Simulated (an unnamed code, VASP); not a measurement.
**Cu in VASP and in the unnamed code**

The input POSCAR:

```
Cu
1.0
    1.4476911073     -1.4476911073     -1.3693140256
    1.4476911073      1.4476911073     -1.3693140256
    2.8953822146      0.0000000000      2.7386280511
Cu
2
Direct
    0.0000000000      0.0000000000      0.0000000000
    0.5000000000      0.5000000000      0.5000000000
```

INCAR.step1

```
SYSTEM = Cu
  ALGO = Normal
  EDIFF = 1E-4
  ENCUT = 520
  GGA = PE
  ISMEAR = 0
  LASPH = .True.
  LCHARG = .False.
  LREAL = .False.
  LWAVE = .True.
  NBANDS = 18
  NELM = 60
  PREC = Accurate
  SIGMA = 0.15
```

INCAR.step2

```
SYSTEM = Cu
  ALGO = Normal
  EDIFF = 1E-7
  ENCUT = 520
  ISIF = 2
  ISMEAR = 0
  ISTART = 1
  LASPH = .True.
  LCHARG = .False.
  LMIXTAU = .True.
  LREAL = .False.
  LWAVE = .False.
  METAGGA = R2SCAN
  NBANDS = 18
  NELM = 60
  PREC = Accurate
  SIGMA = 0.15
```

KPOINTS

```
k-points
0
Gamma
  14 14 8
  0 0 0
```

Input for the unnamed code:

```yaml
crystal:
  lattice:
    - [1.4476911073, -1.4476911073, -1.3693140256]
    - [1.4476911073, 1.4476911073, -1.3693140256]
    - [2.8953822146, 0.0, 2.7386280511]
  atoms:
    - { symbol: Cu, position: [0.0, 0.0, 0.0] }
    - { symbol: Cu, position: [0.5, 0.5, 0.5] }
basis:
  ecutwfc: 500
kpoints:
  mp_grid: { grid: [14, 14, 8] }
hamiltonian:
  xc: r2scan
scf:
  occupations: { method: gaussian, width: 0.15 }
output:
  forces: true
  stress: true
  eigenvalues: true
```

Alike in both runs: task single point; functional r2SCAN; k mesh 14 × 14 × 8; occupations gaussian, width 0.15 eV; no spin polarisation.

|  | VASP | unnamed code |
| --- | --- | --- |
| version | VASP 6.6.1 | unnamed code |
| potentials or method | VASP PAW PBE potentials, release 64 (Cu) | scalar-relativistic, plane waves, PAW |
| plane-wave cutoff (eV) | 520 | 500 |
| valence electrons in the cell | 22 | 38 |

|  | VASP | unnamed code | unnamed code less VASP |
| --- | --- | --- | --- |
| gap on the k mesh at the Fermi level (eV) | none | none | - |
| pressure (GPa) | 0.8 | 0.1 | -0.76 |
| traceless stress, the component that is largest in VASP (GPa) | -0.17 | -0.10 | +0.073 |

VASP's potentials were made for PBE, not for r2SCAN. A gap of «none» marks a metal or a gap that the smearing closes. VASP's potentials hold 22 valence electrons a cell and the unnamed code's 38, so a difference there can come from the potentials and not from the codes.

How long it took:

- unnamed code: 24 s of wall time on 2 threads of an Intel Xeon at 2.5 GHz (Skylake/Cascade Lake), started by `dft run input.yaml --threads 2 --pin off --max-ram 5120MiB --backend cpu --events-out ev --progress --plain --runs-dir out`.

Each time is that of a single run on a shared host, so it is rough. A run may also have computed things that aren't shown. The unnamed code was a development build. These times show the scale of the cost.
